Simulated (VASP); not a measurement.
# PbI7 (Fm-3m) in VASP: a series of runs, part 2 of 2

VASP 6.6.1. Earlier steps stand in the parts before.

### 3 Relaxation of cell and atoms, PBE

This run uses another cell than the first one, of 39.00 Å³/atom.

The input, INCAR:

```
SYSTEM = PbI7
  PREC = Accurate
  ENCUT = 600
  EDIFF = 1E-7
  ISMEAR = 0
  SIGMA = 0.1
  LREAL = .FALSE.
  LASPH = .TRUE.
  NELM = 80
  ALGO = Normal
  ISIF = 3
  LWAVE = .FALSE.
  LCHARG = .FALSE.
  GGA = PE
  IBRION = 2
  NSW = 100
  EDIFFG = -0.01
```

The input, KPOINTS:

```
Automatic mesh
0
G
  6 6 6
  0 0 0
```

The input, POSCAR:

```
PbI7
1.0
    0.0000000000      5.3830072500      5.3830072500
    5.3830072500      0.0000000000      5.3830072500
    5.3830072500      5.3830072500      0.0000000000
Pb I
1 7
Direct
    0.0000000000      0.0000000000      0.0000000000
    0.5000000000      0.5000000000      0.5000000000
    0.0000000000      0.5000000000      0.0000000000
    0.5000000000      0.0000000000      0.0000000000
    0.0000000000      0.5000000000      0.5000000000
    0.5000000000      0.0000000000      0.5000000000
    0.0000000000      0.0000000000      0.5000000000
    0.5000000000      0.5000000000      0.0000000000
```

Potentials or basis: VASP PAW PBE potentials, release 64 (Pb_d, I).

Run with:

```console
$ cat potpaw_PBE.64/Pb_d/POTCAR potpaw_PBE.64/I/POTCAR > POTCAR
$ mpirun -np 1 vasp_std > vasp.out
```

OUTCAR:

```text
SYSTEM = PbI7
   PREC = Accurate
   ENCUT = 600
   EDIFF = 1E-7
   ISMEAR = 0
   LREAL = .FALSE.
   LASPH = .TRUE.
   NELM = 80
   ISIF = 3
   GGA = PE
   IBRION = 2
   NSW = 100
   EDIFFG = -0.01

 ion  position               nearest neighbor table
   1  0.000  0.000  0.000-   3 3.81   4 3.81   7 3.81   5 3.81   6 3.81   7 3.81   3 3.81   5 3.81
                             8 3.81   4 3.81   6 3.81   8 3.81
   2  0.500  0.500  0.500-
   3  0.000  0.500  0.000-   1 3.81   1 3.81
   4  0.500  0.000  0.000-   1 3.81   1 3.81
   5  0.000  0.500  0.500-   1 3.81   1 3.81
   6  0.500  0.000  0.500-   1 3.81   1 3.81
   7  0.000  0.000  0.500-   1 3.81   1 3.81
   8  0.500  0.500  0.000-   1 3.81   1 3.81

  LATTYP: Found a face centered cubic cell.
 ALAT       =    10.7660145000

  Lattice vectors:

 A1 = (   0.0000000000,   5.3830072500,   5.3830072500)
 A2 = (   5.3830072500,   0.0000000000,   5.3830072500)
 A3 = (   5.3830072500,   5.3830072500,   0.0000000000)

Analysis of symmetry for initial positions (statically):
=====================================================================
 Subroutine PRICEL returns:
 Original cell was already a primitive cell.

 Routine SETGRP: Setting up the symmetry group for a
 face centered cubic supercell.

 Subroutine GETGRP returns: Found 48 space group operations
 (whereof 48 operations were pure point group operations)
 out of a pool of 48 trial point group operations.

The static configuration has the point symmetry O_h .

Analysis of symmetry for dynamics (positions and initial velocities):
=====================================================================
 Subroutine PRICEL returns:
 Original cell was already a primitive cell.

 Routine SETGRP: Setting up the symmetry group for a
 face centered cubic supercell.

 Subroutine GETGRP returns: Found 48 space group operations
 (whereof 48 operations were pure point group operations)
 out of a pool of 48 trial point group operations.

The dynamic configuration has the point symmetry O_h .

 Subroutine INISYM returns: Found 48 space group operations
 (whereof 48 operations are pure point group operations),
 and found     1 'primitive' translations

----------------------------------------------------------------------------------------

                                     Primitive cell

  volume of cell :     311.9643

  direct lattice vectors                    reciprocal lattice vectors
     0.000000000  5.383007250  5.383007250    -0.092884883  0.092884883  0.092884883
     5.383007250  0.000000000  5.383007250     0.092884883 -0.092884883  0.092884883
     5.383007250  5.383007250  0.000000000     0.092884883  0.092884883 -0.092884883

  length of vectors
     7.612721859  7.612721859  7.612721859     0.160881337  0.160881337  0.160881337

  position of ions in fractional coordinates (direct lattice)
     0.000000000  0.000000000  0.000000000
     0.500000000  0.500000000  0.500000000
     0.000000000  0.500000000  0.000000000
     0.500000000  0.000000000  0.000000000
     0.000000000  0.500000000  0.500000000
     0.500000000  0.000000000  0.500000000
     0.000000000  0.000000000  0.500000000
     0.500000000  0.500000000  0.000000000

  ion indices of the primitive-cell ions
   primitive index   ion index
                 1           1
                 2           2
                 3           3
                 4           4
                 5           5
                 6           6
                 7           7
                 8           8

----------------------------------------------------------------------------------------

 KPOINTS: Automatic mesh

Automatic generation of k-mesh.
 Grid dimensions read from file:
 generate k-points for:    6    6    6

 Generating k-lattice:

  Cartesian coordinates                     Fractional coordinates (reciprocal lattice)
    -0.015480814  0.015480814  0.015480814     0.166666667  0.000000000  0.000000000
     0.015480814 -0.015480814  0.015480814     0.000000000  0.166666667  0.000000000
     0.015480814  0.015480814 -0.015480814     0.000000000  0.000000000  0.166666667

  Length of vectors
     0.026813556  0.026813556  0.026813556

  Shift w.r.t. Gamma in fractional coordinates (k-lattice)
     0.000000000  0.000000000  0.000000000

 Subroutine IBZKPT returns following result:
 ===========================================

 Found     16 irreducible k-points:

 Following reciprocal coordinates:
            Coordinates               Weight
  0.000000  0.000000  0.000000      1.000000
  0.166667  0.000000  0.000000      8.000000
  0.333333  0.000000  0.000000      8.000000
  0.500000  0.000000  0.000000      4.000000
  0.166667  0.166667  0.000000      6.000000
  0.333333  0.166667  0.000000     24.000000
[... 8 lines left out ...]
 -0.333333  0.333333  0.166667     24.000000
 -0.333333  0.500000  0.166667     12.000000
   k-points           NKPTS =     16   k-points in BZ     NKDIM =     16   number of bands    NBANDS=     37
   number of dos      NEDOS =    301   number of ions     NIONS =      8
   total plane-waves  NPLWV = 262144
   dimension x,y,z NGX =    64 NGY =   64 NGZ =   64
   dimension x,y,z NGXF=   128 NGYF=  128 NGZF=  128
   ions per type =               1   7
   NGX,Y,Z   is equivalent  to a cutoff of  13.98, 13.98, 13.98 a.u.
   NGXF,Y,Z  is equivalent  to a cutoff of  27.95, 27.95, 27.95 a.u.
 SYSTEM =  PbI7
   PREC   = accura    normal or accurate (medium, high low for compatibility)
   ISTART =      0    job   : 0-new  1-cont  2-samecut
   ICHARG =      2    charge: 1-file 2-atom 10-const
   ISPIN  =      1    spin polarized calculation?
   LNONCOLLINEAR =      F non collinear calculations
   LSORBIT =      F    spin-orbit coupling
   LASPH  =      T    aspherical Exc in radial PAW
   ENCUT  =  600.0 eV  44.10 Ry    6.64 a.u.  15.20 15.20 15.20*2*pi/ulx,y,z
   NELM   =     80;   NELMIN=  2; NELMDL= -5     # of ELM steps
   EDIFF  = 0.1E-06   stopping-criterion for ELM
   LREAL  =      F    real-space projection
   EDIFFG = -.1E-01   stopping-criterion for IOM
   NSW    =    100    number of steps for IOM
   IBRION =      2    ionic relax: 0-MD 1-quasi-New 2-CG
   NFREE  =      1    steps in history (QN), initial steepest desc. (CG)
   ISIF   =      3    stress and relaxation
   ISYM   =      2    0-nonsym 1-usesym 2-fastsym
   POTIM  = 0.5000    time-step for ionic-motion
   TEBEG  =    0.0;   TEEND  =   0.0 temperature during run
   PSTRESS=    0.0 pullay stress
   NELECT =      63.0000    total number of electrons
   NUPDOWN=      -1.0000    fix difference up-down
   EMIN   =  10.00;   EMAX   =-10.00  energy-range for DOS
   EFERMI =   0.00;   METHOD = LEGACY
   ISMEAR =     0;   SIGMA  =   0.10  broadening in eV -4-tet -1-fermi 0-gaus
   EFERMI_NEDOS =   21; number of points for ismear=-14 and -15
   IALGO  =     38    algorithm
   IMIX   =      4    mixing-type and parameters
     AMIX     =   0.40;   BMIX     =  1.00
     AMIX_MAG =   1.60;   BMIX_MAG =  1.00
  volume/ion in A,a.u.               =      39.00       263.15
  Fermi-wavevector in a.u.,A,eV,Ry     =   0.960476  1.815037 12.551579  0.922515
  Thomas-Fermi vector in A             =   2.089764
   LORBIT       =      0    0 simple, 1 ext, 2 COOP (PROOUT), +10 PAW based schemes
   GGA     = PE    functional components
   LHFCALC =     F    Hartree Fock is set to
   AEXX    =    0.0000 exact exchange contribution
   IVDW    =     0    specifies the selected vdW correction
   LEPSILON=     F    determine dielectric tensor
   LRPA    =     F    only Hartree local field effects (RPA)
 conjugate gradient relaxation of ions
 non-spin polarized calculation
 Gauss-broadening in eV      SIGMA  =   0.10
  energy-cutoff  :      600.00
  volume of cell :      311.96
 maximum number of plane-waves:     10478
 NGX is ok and might be reduce to    64

--------------------------------------- Ionic step        1  -------------------------------------------

 number of electron      62.9999995 magnetization

 Free energy of the ion-electron system (eV)
  ---------------------------------------------------
  ext. energy  EPLUGINS =         0.00000000
  ---------------------------------------------------
  free energy    TOTEN  =       -12.25823850 eV

  energy without entropy =      -12.19172164  energy(sigma->0) =      -12.22498007

------------------------ aborting loop because EDIFF is reached ----------------------------------------

  FORCE on cell =-STRESS in cart. coord.  units (eV):
  Direction    XX          YY          ZZ          XY          YZ          ZX
  --------------------------------------------------------------------------------------
  -------------------------------------------------------------------------------------
  Total       -3.1900677     -3.1900677     -3.1900677     -0.0000000      0.0000000     -0.0000000
  in kB      -16.3834587    -16.3834587    -16.3834587     -0.0000000      0.0000000     -0.0000000
  external PRESSURE =     -16.3834587 kB  Pullay stress =       0.0000000 kB
[... 69 lines left out ...]
  energy  without entropy=      -12.3261645665  energy(sigma->0) =      -12.35609315

--------------------------------------- Ionic step        3  -------------------------------------------

 number of electron      62.9999997 magnetization

 Free energy of the ion-electron system (eV)
  ---------------------------------------------------
  ext. energy  EPLUGINS =         0.00000000
  ---------------------------------------------------
  free energy    TOTEN  =       -12.40171863 eV

  energy without entropy =      -12.34448819  energy(sigma->0) =      -12.37310341

 E-fermi :   4.5022     XC(G=0):  -9.0320

 val. band max:        4.5017815515   @ k =  -0.1667   0.1667   0.0000
 cond. band min:       4.5486473724   @ k =   0.1667   0.0000   0.0000
 fundamental gap:      0.0468658209
 Fermi energy:         4.5022087168

 k-point     1 :       0.0000    0.0000    0.0000
  band No.  band energies     occupation
      1     -13.2278      2.00000
      2     -13.2278      2.00000
      3     -13.2278      2.00000
      4     -13.2270      2.00000
      5     -13.2270      2.00000
      6      -8.7119      2.00000
[... 664 lines left out ...]
  FREE ENERGIE OF THE ION-ELECTRON SYSTEM (eV)
  ---------------------------------------------------
  free  energy   TOTEN  =       -12.4017186264 eV

  energy  without entropy=      -12.3444881924  energy(sigma->0) =      -12.37310341

 reached required accuracy - stopping structural energy minimisation
```

Wall time 8.6 min (1 thread of Intel Xeon 6975P-C (Granite Rapids), shared host); peak memory 0.69 GiB.

What came out:

```yaml
Free_energy: -12.4017 eV
Relaxed_volume: 35.84 Å³/atom
Relaxed_cell: a = 7.402 Å, b = 7.402 Å, c = 7.402 Å, α = 60.00°, β = 60.00°, γ = 60.00°
Space_group_after_relaxing_to_0.1_Å: Fm-3m (No. 225)
Energy_gained_by_relaxing: 17.9 meV/atom
Ionic_steps: 3
Pressure_after_relaxing: 0.0 GPa
Band_gap_on_the_k_mesh: zero (an odd number of electrons rules out a gap without spin polarisation)
```

Step by step:
| step | energy change (eV) | largest force (eV/Å) | pressure (GPa) | volume (Å³) |
| --- | --- | --- | --- | --- |
| 1 | 0.0000 | 0.0000 | -1.64 | 311.96 |
| 2 | -0.1278 | 0.0000 | -0.61 | 294.30 |
| 3 | -0.1435 | 0.0000 | -0.03 | 286.73 |

Final structure:
```xyz
8
Lattice="0.0000 5.2337 5.2337 5.2337 0.0000 5.2337 5.2337 5.2337 0.0000" Properties=species:S:1:pos:R:3 pbc="T T T"
Pb    0.0000    0.0000    0.0000
I     5.2337    5.2337    5.2337
I     2.6169    0.0000    2.6169
I     0.0000    2.6169    2.6169
I     5.2337    2.6169    2.6169
I     2.6169    5.2337    2.6169
I     2.6169    2.6169    0.0000
I     2.6169    2.6169    5.2337
```

Levels at points of the mesh, in eV from the Fermi level:
```
           k point  band 29  band 30  band 31  band 32  band 33  band 34  band 35  band 36
(0.00, 0.00, 0.00)     0.16     0.25     0.25     0.70     0.70     0.70     3.09     3.09
(0.50, 0.00, 0.00)    -0.57    -0.52    -0.03    -0.03     0.54     0.54     0.60     2.66
(0.50, 0.50, 0.00)    -0.28    -0.28    -0.07    -0.07     0.13     0.20     0.51     2.23
```

Caveat: spin-orbit coupling is left out, which moves the levels of the heavy elements; an odd number of electrons without spin polarisation forces a metal; a magnetic or distorted state may lie lower.

The gap in the log of VASP goes by the Fermi energy; the results here count the filled bands.